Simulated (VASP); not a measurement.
# PbS2: single point with PBEsol

PbS2:

```xyz
6
Lattice="5.3846 0.0000 0.0000 0.0000 6.9693 0.0000 0.0000 0.0000 4.3665" Properties=species:S:1:pos:R:3 pbc="T T T"
Pb    2.6923    3.4846    2.1833
Pb    0.0000    0.0000    0.0000
S     3.4947    0.6598    2.1833
S     1.8899    6.3095    2.1833
S     0.8024    2.8249    0.0000
S     4.5821    4.1444    0.0000
```

* Program: VASP 6.6.1
* Task: single point
* Functional: PBEsol
* Potentials or basis: VASP PAW PBE potentials, release 64 (Pb_d, S)
* Cutoff: 520 eV
* k mesh: 4 × 4 × 6
* Occupations: fermi-dirac, width 0.03 eV
* Spin: no spin polarisation

```json
{
 "Pressure": "-0.1 GPa",
 "Largest force": "0.089 eV/Å",
 "Band gap on the k mesh": "0.52 eV (least direct gap 0.82 eV)"
}
```

Forces on the atoms (eV/Å):
```
Pb   0.000  0.000  0.000
Pb   0.000  0.000  0.000
S   -0.067 -0.059  0.000
S    0.067  0.059  0.000
S   -0.067  0.059  0.000
S    0.067 -0.059  0.000
```

Stress tensor (GPa, compression positive):
```
-0.24  0.00  0.00
 0.00 -0.12  0.00
 0.00  0.00 -0.03
```

Levels at points of the mesh, in eV from the valence-band top:
```
           k point  band 23  band 24  band 25  band 26  band 27  band 28  band 29  band 30
(0.00, 0.00, 0.00)    -1.44    -1.18    -0.98    -0.10     1.24     1.38     1.50     2.08
(0.50, 0.00, 0.00)    -2.03    -2.03    -1.24    -1.24     0.52     0.52     2.61     2.61
(0.00, 0.50, 0.00)    -1.78    -1.78    -1.08    -1.08     1.26     1.26     2.45     2.45
(0.50, 0.50, 0.00)    -2.52    -2.52    -2.18    -2.18     0.95     0.95     1.99     1.99
(0.00, 0.00, 0.50)    -2.75    -2.75    -1.71    -1.71     0.91     0.91     3.16     3.16
(0.50, 0.00, 0.50)    -1.23    -1.23     0.00     0.00     0.82     0.82     2.53     2.53
(0.00, 0.50, 0.50)    -2.97    -2.97    -2.93    -2.93     1.74     1.74     1.92     1.92
(0.50, 0.50, 0.50)    -2.10    -2.10    -0.89    -0.89     1.46     1.46     2.51     2.51
```

It took 2.2 min on 1 thread of Intel(R) Xeon(R) Platinum 8488C (Sapphire Rapids), on a shared host, peak memory 0.34 GiB.

Caveat: the PAW data sets were made with another functional, which shifts forces and pressure a little; spin-orbit coupling is left out, which moves the levels of the heavy elements. A k mesh can miss the band edges.
